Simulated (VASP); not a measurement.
# CaH3 (P6mm) in VASP: relaxation of cell and atoms with PBE

Aim: the relaxation of cell and atoms of CaH3 with PBE.

Everything below comes from runs of VASP 6.6.1. Logs are shortened: lines on timing, memory, paths and dates and some standing lists are left out, and cuts for length are marked.

## 1. The cell of the first run

The structure is hexagonal, space group P6mm (No. 183). Conventional cell: a = 4.420 Å, b = 4.420 Å, c = 5.952 Å, α = 90.00°, β = 90.00°, γ = 120.00°. Within 2.7 Å of Ca (site symmetry 3m) lie 6 H at 2.08 Å and 3 Ca at 2.55 Å. Within 1.5 Å of H (site symmetry m) lie 2 H at 1.11 Å.

## 2. Relaxation of cell and atoms, PBE

File INCAR:

```
PREC = Accurate ; ENCUT = 500
EDIFF = 1E-7 ; ISMEAR = 0
SIGMA = 0.1 ; LREAL = F
LASPH = T ; NELM = 120
ALGO = Normal ; ISIF = 3
LWAVE = F ; LCHARG = F
GGA = PE ; IBRION = 2
NSW = 90 ; EDIFFG = -0.04
GGA_COMPAT = F ; NELMIN = 4
```

File KPOINTS:

```
Automatic mesh
0
Gamma
  6 6 4
```

File POSCAR:

```
CaH3
1.0
    4.4204483506      0.0000000000      0.0000000000
   -2.2102241753      3.8282205677      0.0000000000
    0.0000000000      0.0000000000      5.9517589970
Ca H
2 6
Direct
    0.6666666667      0.3333333333      0.7500000000
    0.3333333333      0.6666666667      0.7500000000
    0.2500000000      0.0000000000      0.9530532463
    0.7500000000      0.0000000000      0.9530532463
    0.0000000000      0.2500000000      0.9530532463
    0.2500000000      0.2500000000      0.9530532463
    0.0000000000      0.7500000000      0.9530532463
    0.7500000000      0.7500000000      0.9530532463
```

Potentials or basis: VASP PAW PBE potentials, release 64 (Ca_sv, H).

Launch:

```sh
$ cat potpaw_PBE.64/Ca_sv/POTCAR potpaw_PBE.64/H/POTCAR > POTCAR
$ mpirun -np 1 vasp_std > vasp.out
```

OUTCAR:

```text
PREC = Accurate
   ENCUT = 500
   EDIFF = 1E-7
   ISMEAR = 0
   LREAL = F
   LASPH = T
   NELM = 120
   ISIF = 3
   GGA = PE
   IBRION = 2
   NSW = 90
   EDIFFG = -0.04
   NELMIN = 4

 ion  position               nearest neighbor table
   1  0.667  0.333  0.750-   2 2.55   2 2.55   2 2.55
   2  0.333  0.667  0.750-   1 2.55   1 2.55   1 2.55
   3  0.250  0.000  0.953-
   4  0.750  0.000  0.953-
   5  0.000  0.250  0.953-
   6  0.250  0.250  0.953-
   7  0.000  0.750  0.953-
   8  0.750  0.750  0.953-

  LATTYP: Found a hexagonal cell.
 ALAT       =     4.4204483506
 C/A-ratio  =     1.3464152332

  Lattice vectors:

 A1 = (   4.4204483506,   0.0000000000,   0.0000000000)
 A2 = (  -2.2102241753,   3.8282205677,   0.0000000000)
 A3 = (   0.0000000000,   0.0000000000,   5.9517589970)

Analysis of symmetry for initial positions (statically):
=====================================================================
 Subroutine PRICEL returns:
 Original cell was already a primitive cell.

 Routine SETGRP: Setting up the symmetry group for a
 hexagonal supercell.

 Subroutine GETGRP returns: Found 12 space group operations
 (whereof 12 operations were pure point group operations)
 out of a pool of 24 trial point group operations.

The static configuration has the point symmetry C_6v.

Analysis of symmetry for dynamics (positions and initial velocities):
=====================================================================
 Subroutine PRICEL returns:
 Original cell was already a primitive cell.

 Routine SETGRP: Setting up the symmetry group for a
 hexagonal supercell.

 Subroutine GETGRP returns: Found 12 space group operations
 (whereof 12 operations were pure point group operations)
 out of a pool of 24 trial point group operations.

The dynamic configuration has the point symmetry C_6v.

 Subroutine INISYM returns: Found 12 space group operations
 (whereof 12 operations are pure point group operations),
 and found     1 'primitive' translations

----------------------------------------------------------------------------------------

                                     Primitive cell

  volume of cell :     100.7184

  direct lattice vectors                    reciprocal lattice vectors
[... 86 lines left out ...]
   PREC   = accura    normal or accurate (medium, high low for compatibility)
   ISTART =      0    job   : 0-new  1-cont  2-samecut
   ICHARG =      2    charge: 1-file 2-atom 10-const
   ISPIN  =      1    spin polarized calculation?
   LNONCOLLINEAR =      F non collinear calculations
   LSORBIT =      F    spin-orbit coupling
   LASPH  =      T    aspherical Exc in radial PAW
   ENCUT  =  500.0 eV  36.75 Ry    6.06 a.u.   8.06  8.06 10.85*2*pi/ulx,y,z
   NELM   =    120;   NELMIN=  4; NELMDL= -5     # of ELM steps
   EDIFF  = 0.1E-06   stopping-criterion for ELM
   LREAL  =      F    real-space projection
   EDIFFG = -.4E-01   stopping-criterion for IOM
   NSW    =     90    number of steps for IOM
   IBRION =      2    ionic relax: 0-MD 1-quasi-New 2-CG
   NFREE  =      1    steps in history (QN), initial steepest desc. (CG)
   ISIF   =      3    stress and relaxation
   ISYM   =      2    0-nonsym 1-usesym 2-fastsym
   POTIM  = 0.5000    time-step for ionic-motion
   TEBEG  =    0.0;   TEEND  =   0.0 temperature during run
   PSTRESS=    0.0 pullay stress
   NELECT =      26.0000    total number of electrons
   NUPDOWN=      -1.0000    fix difference up-down
   EMIN   =  10.00;   EMAX   =-10.00  energy-range for DOS
   EFERMI =   0.00;   METHOD = LEGACY
   ISMEAR =     0;   SIGMA  =   0.10  broadening in eV -4-tet -1-fermi 0-gaus
   EFERMI_NEDOS =   21; number of points for ismear=-14 and -15
   IALGO  =     38    algorithm
   IMIX   =      4    mixing-type and parameters
     AMIX     =   0.40;   BMIX     =  1.00
     AMIX_MAG =   1.60;   BMIX_MAG =  1.00
  volume/ion in A,a.u.               =      12.59        84.96
  Fermi-wavevector in a.u.,A,eV,Ry     =   1.042389  1.969829 14.783743  1.086574
  Thomas-Fermi vector in A             =   2.177052
   LORBIT       =      0    0 simple, 1 ext, 2 COOP (PROOUT), +10 PAW based schemes
   GGA     = PE    functional components
   LHFCALC =     F    Hartree Fock is set to
   AEXX    =    0.0000 exact exchange contribution
   IVDW    =     0    specifies the selected vdW correction
   LEPSILON=     F    determine dielectric tensor
   LRPA    =     F    only Hartree local field effects (RPA)
 conjugate gradient relaxation of ions
 non-spin polarized calculation
 Gauss-broadening in eV      SIGMA  =   0.10
  energy-cutoff  :      500.00
  volume of cell :      100.72
 maximum number of plane-waves:      2578
   NGX = 17   NGY = 17   NGZ = 21

--------------------------------------- Ionic step        1  -------------------------------------------

 number of electron      25.9999995 magnetization

 Free energy of the ion-electron system (eV)
  ---------------------------------------------------
  ext. energy  EPLUGINS =         0.00000000
  ---------------------------------------------------
  free energy    TOTEN  =       -17.18781478 eV

  energy without entropy =      -17.16694320  energy(sigma->0) =      -17.17737899

------------------------ aborting loop because EDIFF is reached ----------------------------------------

  FORCE on cell =-STRESS in cart. coord.  units (eV):
  Direction    XX          YY          ZZ          XY          YZ          ZX
  --------------------------------------------------------------------------------------
  -------------------------------------------------------------------------------------
  Total       12.0670789     12.0670789      2.8083102      0.0000000     -0.0000000      0.0000000
  in kB      191.9570754    191.9570754     44.6731987      0.0000000     -0.0000000      0.0000000
  external PRESSURE =     142.8624498 kB  Pullay stress =       0.0000000 kB
[... 994 lines left out ...]
      5     -18.7939      2.00000
      6     -18.4173      2.00000
[... 10 lines left out ...]
     17       5.8891      0.00000
     18       6.0859      0.00000

[... ionic steps 4 to 40 ...]

--------------------------------------- Ionic step       41  -------------------------------------------

 number of electron      26.0000004 magnetization

------------------------ aborting loop because EDIFF is reached ----------------------------------------
[... 79 lines left out ...]
--------------------------------------- Ionic step       43  -------------------------------------------

 number of electron      25.9999996 magnetization

 Free energy of the ion-electron system (eV)
  ---------------------------------------------------
  ext. energy  EPLUGINS =         0.00000000
  ---------------------------------------------------
  free energy    TOTEN  =       -22.78934241 eV

  energy without entropy =      -22.78249618  energy(sigma->0) =      -22.78591929

 E-fermi :   2.0104     XC(G=0):  -8.8322

 val. band max:        1.9914198807   @ k =   0.5000   0.0000   0.0000
 cond. band min:       2.0910586892   @ k =   0.3333   0.1667   0.5000
 fundamental gap:      0.0996388085
 Fermi energy:         2.0103514640
[... 474 lines left out ...]
  FREE ENERGIE OF THE ION-ELECTRON SYSTEM (eV)
  ---------------------------------------------------
  free  energy   TOTEN  =       -22.7893424069 eV

  energy  without entropy=      -22.7824961788  energy(sigma->0) =      -22.78591929

 reached required accuracy - stopping structural energy minimisation
```

OSZICAR:

```text
N       E                     dE             d eps       ncg     rms          rms(c)
DAV:   1     0.212812925803E+03    0.21281E+03   -0.13048E+04   756   0.128E+03
DAV:   2    -0.540854870496E+01   -0.21822E+03   -0.21562E+03   792   0.363E+02
DAV:   3    -0.201713304563E+02   -0.14763E+02   -0.14607E+02  1462   0.743E+01
DAV:   4    -0.207876995098E+02   -0.61637E+00   -0.61173E+00  1026   0.156E+01
[... 552 lines left out ...]
DAV:   5    -0.227893431005E+02   -0.48412E-05   -0.31889E-05  1078   0.379E-02    0.406E-03
DAV:   6    -0.227893431735E+02   -0.73044E-07   -0.32129E-06  1290   0.123E-02    0.353E-03
DAV:   7    -0.227893422273E+02    0.94618E-06   -0.53525E-07   990   0.687E-03    0.539E-04
DAV:   8    -0.227893423349E+02   -0.10760E-06   -0.92270E-09   442   0.926E-04    0.187E-04
DAV:   9    -0.227893424069E+02   -0.71959E-07   -0.59275E-09   428   0.541E-04
  43 F= -.22789342E+02 E0= -.22785919E+02  d E =-.757035E-02
```

Run time: 10 min. Hardware: 1 thread of Intel Xeon 6975P-C (Granite Rapids), shared host; peak memory 0.25 GiB.

What came out:

- Free energy: -22.7893 eV
- Relaxed volume: 10.26 Å³/atom
- Relaxed cell: a = 5.641 Å, b = 5.641 Å, c = 2.979 Å, α = 90.00°, β = 90.00°, γ = 120.00°
- Space group after relaxing (to 0.05 Å): P6/mmm (No. 191)
- Energy gained by relaxing: 700.2 meV/atom
- Ionic steps: 43
- Pressure after relaxing: -0.2 GPa
- Largest force after relaxing: 0.035 eV/Å
- Band gap on the k mesh: zero (band 13 reaches 2.55 eV, above the bottom of band 14 at 0.89 eV)

Forces on the atoms (eV/Å):
```
Ca   0.000  0.000  0.035
Ca   0.000  0.000  0.035
H    0.019  0.000 -0.012
H   -0.019  0.000 -0.012
H   -0.010  0.017 -0.012
H    0.010  0.017 -0.012
H    0.010 -0.017 -0.012
H   -0.010 -0.017 -0.012
```

Step by step:
```
step  energy change (eV)  largest force (eV/Å)  pressure (GPa)  volume (Å³)
   1              0.0000                1.3954           14.29       100.72
   3             -1.6968                0.6700            1.24       130.02
   5             -1.7294                0.9239           -0.15       137.18
   7             -2.5377                0.6580           -0.50       145.15
   9             -3.4123                0.1778            1.29       136.54
  11             -3.4735                0.1630            0.27       139.44
  13             -3.5392                0.1671           -0.42       139.04
  15             -3.5891                0.3787            0.96       133.69
  17             -3.6998                0.4358            0.13       135.15
  19             -3.7578                0.4644           -0.70       136.47
  21             -3.9037                0.2820           -2.33       130.35
  23             -4.3827                0.5186           -1.51       103.14
  25             -4.3134                0.8350            0.10       101.55
  27             -4.3631                0.9012            1.14        96.40
  29             -4.3807                0.8780            1.98        92.80
  31             -4.4749                0.9360            3.53        86.13
  33             -4.5954                0.7584            1.98        88.45
  35             -5.0920                0.3708           -3.40        95.58
  37             -5.3027                0.2990           -3.03        93.11
  39             -5.4617                0.4509            0.30        84.36
  41             -5.5940                0.1084            0.51        81.01
  43             -5.6015                0.0346           -0.19        82.11
```

Final structure:
```
CELL_PARAMETERS angstrom
5.64146 0.00000 0.00000
-2.82073 4.88564 0.00000
0.00000 0.00000 2.97907
ATOMIC_POSITIONS crystal
Ca 0.66667 0.33333 0.52402
Ca 0.33333 0.66667 0.52402
H 0.33074 0.00000 0.02838
H 0.66926 0.00000 0.02838
H 0.00000 0.33074 0.02838
H 0.33074 0.33074 0.02838
H 0.00000 0.66926 0.02838
H 0.66926 0.66926 0.02838
```

Levels at points of the mesh, in eV from the Fermi level:
```
           k point  band 9  band 10  band 11  band 12  band 13  band 14  band 15  band 16  band 17  band 18
(0.00, 0.00, 0.00)   -7.83    -3.48    -3.48    -3.35    -3.35     0.84     1.24     3.39     4.06     4.06
(0.50, 0.00, 0.00)   -6.56    -6.03    -4.26    -3.20    -1.25    -0.02     1.64     1.68     4.68     4.91
(0.00, 0.00, 0.50)   -5.60    -3.79    -3.79    -2.48    -2.48     0.24     3.17     3.17     3.40     3.40
(0.50, 0.00, 0.50)   -5.37    -4.85    -4.65    -0.76     0.53     1.22     1.50     2.28     2.64     2.87
```

Caveat: the volume moved by over 15 % at a fixed basis, so the end points are rough.
